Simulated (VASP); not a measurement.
A run of VASP 6.6.1 is set up as follows.

INCAR

```
  ALGO = Normal
  EDIFF = 1E-6
  ENCUT = 600
  GGA = PE
  GGA_COMPAT = False
  ISIF = 2
  ISMEAR = 0
  ISPIN = 2
  LASPH = True
  LCHARG = True
  LELF = True
  LMAXMIX = 4
  LORBIT = 11
  LREAL = False
  LVHAR = True
  LWAVE = False
  MAGMOM = 0.45 0.45 -0.07 -0.07 0.01 0.01
  NBANDS = 38
  NELM = 200
  PREC = Accurate
  SIGMA = 0.1
```

The input KPOINTS:

```
k-points
0
Gamma
  6 6 4
```

Contents of POSCAR:

```
WCF
1.0
    3.4281637979      0.0000000000      0.0000000000
   -1.7140818990      2.9688769374      0.0000000000
    0.0000000000      0.0000000000      7.5012622571
W C F
2 2 2
Direct
    0.3333333333      0.6666666667      0.2500000000
    0.6666666667      0.3333333333      0.7500000000
    0.3333333333      0.6666666667      0.7500000000
    0.6666666667      0.3333333333      0.2500000000
    0.0000000000      0.0000000000      0.0000000000
    0.0000000000      0.0000000000      0.5000000000
```

Potentials or basis: VASP PAW PBE potentials, release 64 (W_sv, C, F).

Launch:

```sh
$ cat potpaw_PBE.64/W_sv/POTCAR potpaw_PBE.64/C/POTCAR potpaw_PBE.64/F/POTCAR > POTCAR
$ mpirun -np 1 vasp_std > vasp.out
```

(1) Estimate the site moments.

(2) Estimate the net moment.

(3) What does it give for the pressure?

## Answers

(1) W +0.77; C -0.07; F -0.01 μB.

(2) 1.68 μB per cell.

(3) 0.4 GPa.

Cost: the PBE single point behind this (6 atoms in its input) took 1.9 min on one MPI rank of Intel Xeon 8259CL. The host was shared with other jobs, which can slow a run.
